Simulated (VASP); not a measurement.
# InSe (P6_3/mmc) in VASP: single point with PBE

Aim: the single point of InSe with PBE.

All numbers are computed with VASP 6.6.1; they aren't measurements. Logs are shortened: lines on timing, memory, paths and dates and some standing lists are left out, and cuts for length are marked.

**1. The cell of the first run**

The structure is hexagonal, space group P6_3/mmc (No. 194). Conventional cell: a = 4.050 Å, b = 4.050 Å, c = 16.930 Å, α = 90.00°, β = 90.00°, γ = 120.00°. Within 3.3 Å of In (site symmetry 3m) lie 3 Se at 2.52 Å and 1 In at 3.15 Å. Se (site symmetry 3m) has 3 In at 2.52 Å within 3.3 Å.

**2. Single point, PBE**

Input file INCAR:

```
PREC = Accurate
ENCUT = 500
EDIFF = 1E-6
ISMEAR = 0
SIGMA = 0.01
LREAL = F
LASPH = T
NELM = 120
ALGO = Normal
ISIF = 2
LWAVE = F
LCHARG = F
GGA = PE
NBANDS = 48
GGA_COMPAT = F
```

Input file KPOINTS:

```
Automatic mesh
0
Gamma
  6 6 1
```

Input file POSCAR:

```
InSe
1.0
    4.0500000000      0.0000000000      0.0000000000
   -2.0250000000      3.5074030000      0.0000000000
    0.0000000000      0.0000000000     16.9300000000
In Se
4 4
Direct
    0.3333333333      0.6666666667      0.1570000000
    0.6666666667      0.3333333333      0.6570000000
    0.3333333333      0.6666666667      0.3430000000
    0.6666666667      0.3333333333      0.8430000000
    0.3333333333      0.6666666667      0.6020000000
    0.6666666667      0.3333333333      0.1020000000
    0.3333333333      0.6666666667      0.8980000000
    0.6666666667      0.3333333333      0.3980000000
```

Potentials or basis: VASP PAW PBE potentials, release 64 (In_d, Se).

The run is started by

```sh
$ cat potpaw_PBE.64/In_d/POTCAR potpaw_PBE.64/Se/POTCAR > POTCAR
$ mpirun -np 1 vasp_std > vasp.out
```

OUTCAR:

```text
PREC = Accurate
   ENCUT = 500
   EDIFF = 1E-6
   ISMEAR = 0
   LREAL = F
   LASPH = T
   NELM = 120
   ISIF = 2
   GGA = PE

 ion  position               nearest neighbor table
   1  0.333  0.667  0.157-   6 2.52   6 2.52   6 2.52   3 3.15
   2  0.667  0.333  0.657-   5 2.52   5 2.52   5 2.52   4 3.15
   3  0.333  0.667  0.343-   8 2.52   8 2.52   8 2.52   1 3.15
   4  0.667  0.333  0.843-   7 2.52   7 2.52   7 2.52   2 3.15
   5  0.333  0.667  0.602-   2 2.52   2 2.52   2 2.52
   6  0.667  0.333  0.102-   1 2.52   1 2.52   1 2.52
   7  0.333  0.667  0.898-   4 2.52   4 2.52   4 2.52
   8  0.667  0.333  0.398-   3 2.52   3 2.52   3 2.52

  LATTYP: Found a hexagonal cell.
 ALAT       =     4.0500000000
 C/A-ratio  =     4.1802469136

  Lattice vectors:

 A1 = (   4.0500000000,   0.0000000000,   0.0000000000)
 A2 = (  -2.0250000000,   3.5074030000,   0.0000000000)
 A3 = (   0.0000000000,   0.0000000000,  16.9300000000)

Analysis of symmetry for initial positions (statically):
=====================================================================
 Subroutine PRICEL returns:
 Original cell was already a primitive cell.

 Routine SETGRP: Setting up the symmetry group for a
 hexagonal supercell.

 Subroutine GETGRP returns: Found 24 space group operations
 (whereof 12 operations were pure point group operations)
 out of a pool of 24 trial point group operations.

The static configuration has the point symmetry D_3d.
 The point group associated with its full space group is D_6h.

Analysis of symmetry for dynamics (positions and initial velocities):
=====================================================================
 Subroutine PRICEL returns:
 Original cell was already a primitive cell.

 Routine SETGRP: Setting up the symmetry group for a
 hexagonal supercell.

 Subroutine GETGRP returns: Found 24 space group operations
 (whereof 12 operations were pure point group operations)
 out of a pool of 24 trial point group operations.

The dynamic configuration has the point symmetry D_3d.
 The point group associated with its full space group is D_6h.

 Subroutine INISYM returns: Found 24 space group operations
 (whereof 12 operations are pure point group operations),
 and found     1 'primitive' translations

----------------------------------------------------------------------------------------

                                     Primitive cell

  volume of cell :     240.4903

  direct lattice vectors                    reciprocal lattice vectors
[... 88 lines left out ...]
   ISYM   =      2    0-nonsym 1-usesym 2-fastsym
   POTIM  = 0.5000    time-step for ionic-motion
   TEBEG  =    0.0;   TEEND  =   0.0 temperature during run
   PSTRESS=    0.0 pullay stress
   NELECT =      76.0000    total number of electrons
   NUPDOWN=      -1.0000    fix difference up-down
   EMIN   =  10.00;   EMAX   =-10.00  energy-range for DOS
   EFERMI =   0.00;   METHOD = LEGACY
   ISMEAR =     0;   SIGMA  =   0.01  broadening in eV -4-tet -1-fermi 0-gaus
   EFERMI_NEDOS =   21; number of points for ismear=-14 and -15
   IALGO  =     38    algorithm
   IMIX   =      4    mixing-type and parameters
     AMIX     =   0.40;   BMIX     =  1.00
     AMIX_MAG =   1.60;   BMIX_MAG =  1.00
  volume/ion in A,a.u.               =      30.06       202.86
  Fermi-wavevector in a.u.,A,eV,Ry     =   1.115099  2.107232 16.918111  1.243446
  Thomas-Fermi vector in A             =   2.251701
   LORBIT       =      0    0 simple, 1 ext, 2 COOP (PROOUT), +10 PAW based schemes
   GGA     = PE    functional components
   LHFCALC =     F    Hartree Fock is set to
   AEXX    =    0.0000 exact exchange contribution
   IVDW    =     0    specifies the selected vdW correction
   LEPSILON=     F    determine dielectric tensor
   LRPA    =     F    only Hartree local field effects (RPA)
 non-spin polarized calculation
 Gauss-broadening in eV      SIGMA  =   0.01
  energy-cutoff  :      500.00
  volume of cell :      240.49
 maximum number of plane-waves:      6163
 NGX is ok and might be reduce to    30

 number of electron      76.0000004 magnetization

 Free energy of the ion-electron system (eV)
  ---------------------------------------------------
  ext. energy  EPLUGINS =         0.00000000
  ---------------------------------------------------
  free energy    TOTEN  =       -26.47653646 eV

  energy without entropy =      -26.47591995  energy(sigma->0) =      -26.47622821

 E-fermi :   4.2301     XC(G=0):  -8.6729

 val. band max:        4.2228123547   @ k =   0.1667   0.0000   0.0000
 cond. band min:       4.6915469059   @ k =   0.0000   0.0000   0.0000
 fundamental gap:      0.4687345512
 Fermi energy:         4.2300565296

 k-point     1 :       0.0000    0.0000    0.0000
  band No.  band energies     occupation
      1     -10.9967      2.00000
      2     -10.9856      2.00000
      3     -10.8967      2.00000
      4     -10.8791      2.00000
      5     -10.8000      2.00000
      6     -10.8000      2.00000
[... 346 lines left out ...]
     47       9.3086      0.00000
     48       9.5436      0.00000

------------------------ aborting loop because EDIFF is reached ----------------------------------------

  FORCE on cell =-STRESS in cart. coord.  units (eV):
  Direction    XX          YY          ZZ          XY          YZ          ZX
  --------------------------------------------------------------------------------------
  -------------------------------------------------------------------------------------
  Total       15.9940826     15.9940836      2.8359625      0.0000000     -0.0000000      0.0000000
  in kB      106.5546153    106.5546223     18.8935432      0.0000000     -0.0000000      0.0000000
  external PRESSURE =      77.3342603 kB  Pullay stress =       0.0000000 kB

 VOLUME and BASIS-vectors are now :
 -----------------------------------------------------------------------------
  energy-cutoff  :      500.00
  volume of cell :      240.49
      direct lattice vectors                 reciprocal lattice vectors
     4.050000000  0.000000000  0.000000000     0.246913580  0.142555617  0.000000000
    -2.025000000  3.507403000  0.000000000     0.000000000  0.285111235  0.000000000
     0.000000000  0.000000000 16.930000000     0.000000000  0.000000000  0.059066745

 POSITION                                       TOTAL-FORCE (eV/Angst)
 -----------------------------------------------------------------------------------
     -0.00000      2.33827      2.65801        -0.000000     -0.000000      2.875392
      2.02500      1.16913     11.12301         0.000000      0.000000      2.875392
     -0.00000      2.33827      5.80699        -0.000000     -0.000000     -2.875392
      2.02500      1.16913     14.27199         0.000000      0.000000     -2.875392
     -0.00000      2.33827     10.19186        -0.000000      0.000000     -1.982793
      2.02500      1.16913      1.72686         0.000000      0.000000     -1.982793
     -0.00000      2.33827     15.20314        -0.000000      0.000000      1.982793
      2.02500      1.16913      6.73814         0.000000     -0.000000      1.982793
 -----------------------------------------------------------------------------------
    total drift:                               -0.000000     -0.000000      0.000000

  FREE ENERGIE OF THE ION-ELECTRON SYSTEM (eV)
  ---------------------------------------------------
  free  energy   TOTEN  =       -26.4765364630 eV

  energy  without entropy=      -26.4759199508  energy(sigma->0) =      -26.47622821
```

stdout:

```text
POSCAR found type information on POSCAR InSe
 POSCAR found :  2 types and       8 ions
 scaLAPACK will be used
 LDA part: xc-table for (Slater+PW92), standard interpolation
 POSCAR, INCAR and KPOINTS ok, starting setup
 FFT: planning ... GRIDC
 FFT: planning ... GRID_SOFT
 FFT: planning ... GRID
 WAVECAR not read
 entering main loop
```

Run time: 1.8 min. Hardware: 1 thread of Intel Xeon (Emerald Rapids), shared host; peak memory 0.34 GiB.

Results:

- Free energy: -26.4765 eV
- Pressure: 7.7 GPa
- Largest force: 2.875 eV/Å
- Band gap on the k mesh: zero (filled and empty bands overlap)

Forces on the atoms (eV/Å):
```
In   0.000  0.000  2.875
In   0.000  0.000  2.875
In   0.000  0.000 -2.875
In   0.000  0.000 -2.875
Se   0.000  0.000 -1.983
Se   0.000  0.000 -1.983
Se   0.000  0.000  1.983
Se   0.000  0.000  1.983
```

Levels at points of the mesh, in eV from the Fermi level:
```
           k point  band 34  band 35  band 36  band 37  band 38  band 39  band 40  band 41  band 42  band 43
(0.00, 0.00, 0.00)    -2.17    -2.10    -2.10    -1.30    -0.31    -0.01     0.46     1.28     1.63     3.84
(0.50, 0.00, 0.00)    -3.14    -2.89    -2.51    -1.44    -0.95     0.99     1.15     1.41     1.48     3.07
```

Caveat: the k points lie up to 0.37 Å⁻¹ apart; spin-orbit coupling is left out, which moves the levels of the heavy elements; forces of over 1 eV/Å act on the atoms, so gaps and moduli don't describe the material at rest.

The gap in the log of VASP goes by the Fermi energy; the results here count the filled bands.